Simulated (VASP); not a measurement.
Here is a VASP 6.6.1 calculation.

The input INCAR:

```
  PREC = Accurate
  ENCUT = 520
  EDIFF = 1E-6
  ISMEAR = 1
  SIGMA = 0.1
  LREAL = Auto
  LASPH = True
  NELM = 100
  ALGO = Normal
  ISIF = 2
  LWAVE = False
  LCHARG = False
  GGA = PE
  NBANDS = 162
```

Contents of KPOINTS:

```
regular mesh
0
Gamma
  3 3 2
```

Contents of POSCAR:

```
CuSi24W12
1.0
   -3.2292007300      3.2292007300      7.8679106500
    3.2292007300     -3.2292007300      7.8679106500
    4.8438010900      4.8438010900    -11.8018659700
Si W Cu
24 12 1
Direct
    0.2022353176      0.0683718522     -0.0368113795
    0.3252064003      0.3348713306      0.0012153678
    0.1690447911      0.1707754051      0.3363879874
    0.3464840488      0.3349965312      0.3468877992
    0.1624071047      0.1693777150      0.6670039582
    0.3294092328      0.3320781595      0.6645403971
    0.1614178840      0.6766362427      0.0016033895
    0.3489436302      0.8138888676      0.0056692047
    0.1659032785      0.6932202967      0.3470610103
    0.3333006210      0.8364489651      0.3340653280
    0.1666580420      0.6592991421      0.6613698499
    0.3327079774      0.8327058515      0.6664560414
    0.6656506047      0.1644302919      0.0015917251
    0.7675003276      0.3335517697     -0.0202886118
    0.6711931918      0.1694622264      0.3369502524
    0.8331084794      0.3373436962      0.3356015183
    0.6719770714      0.1725020821      0.6724276946
    0.8348364973      0.3372787007      0.6684859555
    0.6709720768      0.6687634808      0.0020847264
    0.8389081671      0.8389834179      0.0013503858
    0.6659552224      0.6680013944      0.3356418791
    0.8332467516      0.8357781829      0.3366704102
    0.6666966308      0.6678373155      0.6667421804
    0.8226777613      0.8317019758      0.6610248729
   -0.0006641880     -0.0038253417     -0.0033360164
   -0.0002196497      0.0030404449      0.3348039009
   -0.0004301121     -0.0008251015      0.6659401243
   -0.0095100290      0.5210862836     -0.0055772315
   -0.0029638437      0.5025081403      0.3338721946
   -0.0008134105      0.5001007894      0.6652090869
    0.5197949374     -0.0068045657      0.0029591430
    0.5049706217      0.0035132533      0.3383261347
    0.4933118993     -0.0033984740      0.6621581771
    0.4882484428      0.5018098481      0.0015150292
    0.5029437524      0.4997829083      0.3342472100
    0.4981924159      0.5018293840      0.6673912574
    0.0891779061      0.3393487897      0.0992249663
```

Potentials or basis: VASP PAW PBE potentials, release 64 (Si, W_sv, Cu).

Launch:

```sh
$ cat potpaw_PBE.64/Si/POTCAR potpaw_PBE.64/W_sv/POTCAR potpaw_PBE.64/Cu/POTCAR > POTCAR
$ mpirun -np 1 vasp_std > vasp.out
```

Problem. Predict the pressure.

Solution. 8.7 GPa.

Problem. What does it give for the band gap on the k mesh?

Solution. Zero (an odd number of electrons rules out a gap without spin polarisation).

Forces in eV/Å, atoms in the order of the input:
```
Si  -0.358 -1.224  0.174
Si  -0.035  0.002 -0.023
Si  -0.064 -0.063 -0.002
Si  -0.100  0.408 -0.071
Si   0.029 -0.022  0.020
Si   0.005 -0.066  0.016
Si  -0.083 -0.002 -0.115
Si   0.182 -0.121  0.169
Si   0.626  0.022  0.152
Si  -0.073 -0.039 -0.027
Si  -0.150 -0.064  0.029
Si  -0.018  0.028 -0.019
Si  -0.016  0.007  0.102
Si  -0.421 -0.462  0.500
Si  -0.029 -0.099  0.030
Si   0.005 -0.068  0.034
Si  -0.043  0.078  0.012
Si  -0.054 -0.016 -0.005
Si   0.004 -0.049 -0.007
Si  -0.122  0.055 -0.149
Si  -0.095  0.017  0.022
Si  -0.066 -0.107  0.018
Si  -0.003  0.031 -0.004
Si  -0.019 -0.083  0.013
W   -0.194 -0.059 -0.089
W   -0.026 -0.061  0.062
W   -0.158 -0.134  0.086
W   -0.397  0.036 -0.415
W   -0.171 -0.114  0.112
W   -0.042  0.008  0.004
W    0.093 -0.058 -0.119
W   -0.054 -0.069 -0.026
W    0.016 -0.010  0.032
W   -0.028  0.000  0.079
W    0.027  0.141  0.157
W   -0.023 -0.067  0.003
Cu   1.854  2.220 -0.753
```

Caveat: spin-orbit coupling is left out, which moves the levels of the heavy elements; an odd number of electrons without spin polarisation forces a metal; a magnetic or distorted state may lie lower.

Timing: the PBE single point behind this (37 atoms in its input) took 2.5 h of wall time on one MPI rank of virtual AMD Turin. The host was shared with other jobs, which can slow a run.
